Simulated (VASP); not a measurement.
# Ca8CO in VASP: a series of runs

Ca8CO is run at these levels: PBE; tasks: single point.

All numbers are computed with VASP 6.6.1; they aren't measurements. Logs are shortened: lines on timing, memory, paths and dates and some standing lists are left out, and cuts for length are marked.

**1. The cell of the first run**

The cell holds a slab with vacuum, 10 atoms: a = 7.813 Å, b = 7.813 Å, c = 21.148 Å, α = 90.00°, β = 90.00°, γ = 120.00°.

**2. Single point, PBE**

INCAR

```
SYSTEM = Ca8CO
PREC     = Accurate       ! precision mode
ENCUT    = 520            ! plane-wave cutoff, eV
EDIFF    = 1E-7           ! SCF threshold, eV
ISMEAR   = 0              ! smearing method
SIGMA    = 0.1            ! smearing width, eV
LREAL    = .False.        ! projectors in reciprocal space
LASPH    = .True.         ! aspherical terms in the spheres
NELM     = 100            ! most SCF steps
ALGO     = Normal         ! electronic algorithm
ISIF     = 2              ! what is computed and relaxed
LWAVE    = .False.        ! write WAVECAR
LCHARG   = .True.         ! write CHGCAR
LDIPOL   = .True.       
IDIPOL   = 3            
DIPOL    = 0.5 0.5 0.301
GGA      = PE             ! functional
LELF     = .True.         ! ELF
LVHAR    = .True.       
LVACPOTAV= .True.       
NBANDS   = 56             ! bands
```

KPOINTS

```
regular mesh
0
Gamma
  6 6 1
  0 0 0
```

POSCAR

```
Ca8CO
1.0
    7.8132359319      0.0000000000      0.0000000000
   -3.9066179659      6.7664608028      0.0000000000
    0.0000000000      0.0000000000     21.1477493937
Ca C O
8 1 1
Direct
    0.3333333333      0.1666666667      0.1891454228
    0.3333333333      0.6666666667      0.1891454228
    0.8333333333      0.1666666667      0.1891454228
    0.8333333333      0.6666666667      0.1891454228
    0.1666666667      0.3333333333      0.3308980669
    0.1666666667      0.8333333333      0.3308980669
    0.6666666667      0.3333333333      0.3308980669
    0.6666666667      0.8333333333      0.3308980669
    0.5000000000      0.0000000000      0.4372923672
    0.5000000000      0.0000000000      0.4916716763
```

Potentials or basis: VASP PAW PBE potentials, release 64 (Ca_sv, C, O).

The run is started by

```bash
cat potpaw_PBE.64/Ca_sv/POTCAR potpaw_PBE.64/C/POTCAR potpaw_PBE.64/O/POTCAR > POTCAR
mpirun -np 1 vasp_std > vasp.out
```

OUTCAR:

```text
SYSTEM = Ca8CO
   PREC = Accurate
   ENCUT = 520
   EDIFF = 1E-7
   ISMEAR = 0
   LREAL = .False.
   LASPH = .True.
   NELM = 100
   ISIF = 2
   GGA = PE

 ion  position               nearest neighbor table
   1  0.333  0.167  0.189-
   2  0.333  0.667  0.189-
   3  0.833  0.167  0.189-
   4  0.833  0.667  0.189-
   5  0.167  0.333  0.331-
   6  0.167  0.833  0.331-
   7  0.667  0.333  0.331-
   8  0.667  0.833  0.331-
   9  0.500  0.000  0.437-  10 1.15
  10  0.500  0.000  0.492-   9 1.15

  LATTYP: Found a hexagonal cell.
 ALAT       =     7.8132359319
 C/A-ratio  =     2.7066569572

  Lattice vectors:

 A1 = (   7.8132359319,   0.0000000000,   0.0000000000)
 A2 = (  -3.9066179659,   6.7664608028,   0.0000000000)
 A3 = (   0.0000000000,   0.0000000000,  21.1477493937)

Analysis of symmetry for initial positions (statically):
=====================================================================
 Subroutine PRICEL returns:
 Original cell was already a primitive cell.

 Routine SETGRP: Setting up the symmetry group for a
 hexagonal supercell.

 Subroutine GETGRP returns: Found  6 space group operations
 (whereof  2 operations were pure point group operations)
 out of a pool of 24 trial point group operations.

The static configuration has the point symmetry C_1h.
 The point group associated with its full space group is C_3v.

Analysis of symmetry for dynamics (positions and initial velocities):
=====================================================================
 Subroutine PRICEL returns:
 Original cell was already a primitive cell.

 Routine SETGRP: Setting up the symmetry group for a
 hexagonal supercell.

 Subroutine GETGRP returns: Found  6 space group operations
 (whereof  2 operations were pure point group operations)
 out of a pool of 24 trial point group operations.

The dynamic configuration has the point symmetry C_1h.
 The point group associated with its full space group is C_3v.

 Subroutine INISYM returns: Found  6 space group operations
 (whereof  2 operations are pure point group operations),
 and found     1 'primitive' translations

----------------------------------------------------------------------------------------

                                     Primitive cell
[... 99 lines left out ...]
   PSTRESS=    0.0 pullay stress
   NELECT =      90.0000    total number of electrons
   NUPDOWN=      -1.0000    fix difference up-down
   EMIN   =  10.00;   EMAX   =-10.00  energy-range for DOS
   EFERMI =   0.00;   METHOD = LEGACY
   ISMEAR =     0;   SIGMA  =   0.10  broadening in eV -4-tet -1-fermi 0-gaus
   EFERMI_NEDOS =   21; number of points for ismear=-14 and -15
   IALGO  =     38    algorithm
   IMIX   =      4    mixing-type and parameters
     AMIX     =   0.40;   BMIX     =  1.00
     AMIX_MAG =   1.60;   BMIX_MAG =  1.00
  volume/ion in A,a.u.               =     111.80       754.49
  Fermi-wavevector in a.u.,A,eV,Ry     =   0.706865  1.335782  6.798271  0.499659
  Thomas-Fermi vector in A             =   1.792761
   LORBIT       =      0    0 simple, 1 ext, 2 COOP (PROOUT), +10 PAW based schemes
   GGA     = PE    functional components
   LHFCALC =     F    Hartree Fock is set to
   AEXX    =    0.0000 exact exchange contribution
   IVDW    =     0    specifies the selected vdW correction
   LEPSILON=     F    determine dielectric tensor
   LRPA    =     F    only Hartree local field effects (RPA)
 non-spin polarized calculation
 Gauss-broadening in eV      SIGMA  =   0.10
  energy-cutoff  :      520.00
  volume of cell :     1118.04
 maximum number of plane-waves:     30137
 NGX is ok and might be reduce to    60

 dipolmoment           0.000000      0.000000     -0.316580 electrons x Angstroem

 number of electron      89.9999986 magnetization

 dipolmoment           0.000000      0.000000      0.166646 electrons x Angstroem

 Free energy of the ion-electron system (eV)
  ---------------------------------------------------
  ext. energy  EPLUGINS =         0.00000000
  ---------------------------------------------------
  free energy    TOTEN  =       -27.78836097 eV

  energy without entropy =      -27.73558748  energy(sigma->0) =      -27.76197422

 E-fermi :  -1.2272     XC(G=0):  -3.2320

 val. band max:       -1.2778189651   @ k =   0.3333   0.3333   0.0000
 cond. band min:      -1.1812896914   @ k =   0.1667   0.0000   0.0000
 fundamental gap:      0.0965292737
 Fermi energy:        -1.2271999649

 k-point     1 :       0.0000    0.0000    0.0000
  band No.  band energies     occupation
      1     -43.5993      2.00000
      2     -43.5965      2.00000
      3     -43.5730      2.00000
      4     -43.5673      2.00000
      5     -43.5673      2.00000
      6     -43.5087      2.00000
[... 402 lines left out ...]
     55      -0.2681      0.00000
     56      -0.2387      0.00000

------------------------ aborting loop because EDIFF is reached ----------------------------------------

  FORCE on cell =-STRESS in cart. coord.  units (eV):
  Direction    XX          YY          ZZ          XY          YZ          ZX
  --------------------------------------------------------------------------------------
  -------------------------------------------------------------------------------------
  Total       -0.1351587     -0.1351587      1.1359696     -0.0000000      0.0000000      0.0000000
  in kB       -0.1936859     -0.1936859      1.6278734     -0.0000000      0.0000000      0.0000000
  external PRESSURE =       0.4135006 kB  Pullay stress =       0.0000000 kB

 VOLUME and BASIS-vectors are now :
 -----------------------------------------------------------------------------
  energy-cutoff  :      520.00
  volume of cell :     1118.04
      direct lattice vectors                 reciprocal lattice vectors
     7.813235932  0.000000000  0.000000000     0.127987944  0.073893874  0.000000000
    -3.906617966  6.766460803  0.000000000     0.000000000  0.147787747  0.000000000
     0.000000000  0.000000000 21.147749394     0.000000000  0.000000000  0.047286356

 POSITION                                       TOTAL-FORCE (eV/Angst)
 -----------------------------------------------------------------------------------
      1.95331      1.12774      4.00000         0.050059     -0.028902     -0.013102
     -0.00000      4.51097      4.00000         0.000000      0.057803     -0.013102
      5.85993      1.12774      4.00000        -0.050059     -0.028902     -0.013102
      3.90662      4.51097      4.00000         0.000000     -0.000000      0.019951
      0.00000      2.25549      6.99775         0.000000     -0.000000      0.015628
     -1.95331      5.63872      6.99775         0.246819      0.142501      0.154119
      3.90662      2.25549      6.99775        -0.000000     -0.285002      0.154119
      1.95331      5.63872      6.99775        -0.246819      0.142501      0.154119
      3.90662      0.00000      9.24775         0.000000     -0.000000     -2.393845
      3.90662      0.00000     10.39775         0.000000     -0.000000      1.935213
 -----------------------------------------------------------------------------------
    total drift:                               -0.000000     -0.000000      0.000948

  FREE ENERGIE OF THE ION-ELECTRON SYSTEM (eV)
  ---------------------------------------------------
  free  energy   TOTEN  =       -27.7883609673 eV

  energy  without entropy=      -27.7355874807  energy(sigma->0) =      -27.76197422

 vacuum level on the upper side and lower side of the slab         2.072         1.501
```

It took 49 min on 1 thread of Intel Xeon 8259CL, shared host; peak memory 1.2 GiB.

What came out:

```yaml
Free_energy: -27.7884 eV
Largest_force: 2.394 eV/Å
Band_gap_on_the_k_mesh: zero (bands 45 and 46 overlap by 0.12 eV)
```

Forces in eV/Å, atoms in the order of the input:
```
Ca   0.050 -0.029 -0.013
Ca   0.000  0.058 -0.013
Ca  -0.050 -0.029 -0.013
Ca   0.000  0.000  0.020
Ca   0.000  0.000  0.016
Ca   0.247  0.143  0.154
Ca   0.000 -0.285  0.154
Ca  -0.247  0.143  0.154
C    0.000  0.000 -2.394
O    0.000  0.000  1.935
```

Levels at points of the mesh, in eV from the Fermi level:
```tsv
k point	band 41	band 42	band 43	band 44	band 45	band 46	band 47	band 48	band 49	band 50
(0.00, 0.00, 0.00)	-0.90	-0.85	-0.70	-0.70	-0.60	0.09	0.09	0.09	0.21	0.46
(0.50, 0.00, 0.00)	-1.28	-1.27	-1.02	-0.14	0.07	0.17	0.23	0.29	0.42	0.49
```

**3. Single point, PBE**

INCAR

```
ALGO     = Normal         # electronic algorithm
DIPOL    = 0.5 0.5 0.309
EDIFF    = 1E-6           # SCF threshold, eV
ENCUT    = 520            # plane-wave cutoff, eV
GGA      = PE             # functional
IDIPOL   = 3            
ISIF     = 2              # what is computed and relaxed
ISMEAR   = 0              # smearing method
LASPH    = True           # aspherical terms in the spheres
LCHARG   = False          # write CHGCAR
LDIPOL   = True         
LREAL    = False          # projectors in reciprocal space
LWAVE    = False          # write WAVECAR
NBANDS   = 56             # bands
NELM     = 60             # most SCF steps
PREC     = Accurate       # precision mode
SIGMA    = 0.1            # smearing width, eV
```

KPOINTS

```
k-points
0
Gamma
  6 6 1
```

POSCAR: that of step 2 with these lines changed.

```diff
@@ -16,3 +16,3 @@
     0.6666666667      0.8333333333      0.3308980669
-    0.5000000000      0.0000000000      0.4372923672
-    0.5000000000      0.0000000000      0.4916716763
+    0.5000000000      0.0000000000      0.4789043602
+    0.5000000000      0.0000000000      0.5332836693
```

Potentials or basis: VASP PAW PBE potentials, release 64 (Ca_sv, C, O).

The run is started by

```bash
cat potpaw_PBE.64/Ca_sv/POTCAR potpaw_PBE.64/C/POTCAR potpaw_PBE.64/O/POTCAR > POTCAR
mpirun -np 1 vasp_std > vasp.out
```

Wall time 42 min (1 thread of Intel Xeon 8259CL, shared host); peak memory 1.2 GiB.

It converged, with:

```
Free energy            : -27.4394 eV
Largest force          : 0.556 eV/Å
Band gap on the k mesh : zero (bands 45 and 46 overlap by 0.09 eV)
```

Forces on the atoms (eV/Å):
```
Ca   0.034 -0.020  0.014
Ca   0.000  0.039  0.014
Ca  -0.034 -0.020  0.014
Ca   0.000  0.000  0.034
Ca   0.000  0.000  0.008
Ca   0.047  0.027  0.058
Ca   0.000 -0.054  0.058
Ca  -0.047  0.027  0.058
C    0.000  0.000 -0.556
O    0.000  0.000  0.296
```

Levels at points of the mesh, in eV from the Fermi level:
```
           k point  band 43  band 44  band 45  band 46  band 47  band 48
(0.00, 0.00, 0.00)    -0.70    -0.70    -0.67     0.05     0.16     0.16
(0.50, 0.00, 0.00)    -1.22    -0.07     0.05     0.12     0.24     0.27
```

The gap in the log of VASP goes by the Fermi energy; the results here count the filled bands.